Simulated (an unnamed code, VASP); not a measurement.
**Ti3Al4Ni in VASP and in the unnamed code**

Contents of INCAR:

```
SYSTEM = Ti3Al4Ni
ALGO = Fast
EDIFF = 1E-6
ENCUT = 520
GGA = PE
ISIF = 2
ISMEAR = 0
LASPH = .True.
LCHARG = .False.
LREAL = .False.
LWAVE = .False.
NBANDS = 39
NELM = 100
PREC = Accurate
SIGMA = 0.2
```

The input KPOINTS:

```
k-points
0
Gamma
  8 8 2
  0 0 0
```

Contents of POSCAR:

```
Ti3Al4Ni
1.0
    2.8366896334      0.0000000000      0.0000000000
    0.0000000000      2.8366896334      0.0000000000
    0.0000000000      0.0000000000     15.1015255955
Ti Al Ni
3 4 1
Direct
    0.0000000000      0.0000000000      0.0000000000
    0.0000000000      0.0000000000      0.2692643838
    0.0000000000      0.0000000000      0.7307356162
    0.5000000000      0.5000000000      0.1346545635
    0.5000000000      0.5000000000      0.4016476862
    0.5000000000      0.5000000000      0.5983523138
    0.5000000000      0.5000000000      0.8653454365
    0.0000000000      0.0000000000      0.5000000000
```

Input for the unnamed code:

```yaml
crystal:
  lattice:
    - [2.8366896334, 0.0, 0.0]
    - [0.0, 2.8366896334, 0.0]
    - [0.0, 0.0, 15.1015255955]
  atoms:
    - { symbol: Ti, position: [0.0, 0.0, 0.0] }
    - { symbol: Ti, position: [0.0, 0.0, 0.2692643838] }
    - { symbol: Ti, position: [0.0, 0.0, 0.7307356162] }
    - { symbol: Al, position: [0.5, 0.5, 0.1346545635] }
    - { symbol: Al, position: [0.5, 0.5, 0.4016476862] }
    - { symbol: Al, position: [0.5, 0.5, 0.5983523138] }
    - { symbol: Al, position: [0.5, 0.5, 0.8653454365] }
    - { symbol: Ni, position: [0.0, 0.0, 0.5] }
basis:
  ecutwfc: 420
kpoints:
  mp_grid: { grid: [8, 8, 2] }
hamiltonian:
  xc: pbe
scf:
  occupations: { method: gaussian, width: 0.2 }
  lower_state_search: "off"
output:
  forces: true
  stress: true
  eigenvalues: true
```

Alike in both runs: task single point; functional PBE; k mesh 8 × 8 × 2; occupations gaussian, width 0.2 eV; no spin polarisation.

```csv
,VASP,unnamed code
version,VASP 6.6.1,unnamed code
potentials or method,"VASP PAW PBE potentials, release 64 (Ti_sv, Al, Ni)","scalar-relativistic, plane waves, PAW"
plane-wave cutoff (eV),520,420
valence electrons in the cell,58,66
```

```tsv
	VASP	unnamed code	unnamed code less VASP
gap on the k mesh at the Fermi level (eV)	none	none	-
pressure (GPa)	0.0	0.0	+0.04
traceless stress, the component that is largest in VASP (GPa)	-0.19	-0.20	-0.002
rms of the force components (eV/Å)	0.016	0.016	-0.0001
```

Atom by atom the forces differ by 0.001 eV/Å (rms over components). A gap of «none» marks a metal or a gap that the smearing closes. The functional is the same, so the differences come from potentials, cutoffs and numerics. VASP's potentials hold 58 valence electrons a cell and the unnamed code's 66, so a difference there can come from the potentials and not from the codes.

Time and hardware:

|  | VASP | unnamed code |
| --- | --- | --- |
| wall time | not given | 12 s |
| run on | 1 core | 1 thread |
| processor | Intel Xeon 8259CL | Arm Neoverse V2 |
| launch command | `mpirun -np 1 vasp_std > vasp.out` | `dft run input.yaml --threads 1 --pin off --max-ram 2560MiB --backend cpu --events-out ev --progress --plain --runs-dir out` |

Each run was timed once on a host shared with other jobs, which can slow it. A time includes anything else that the run computed. The unnamed code was a development build. These times show the scale of the cost.
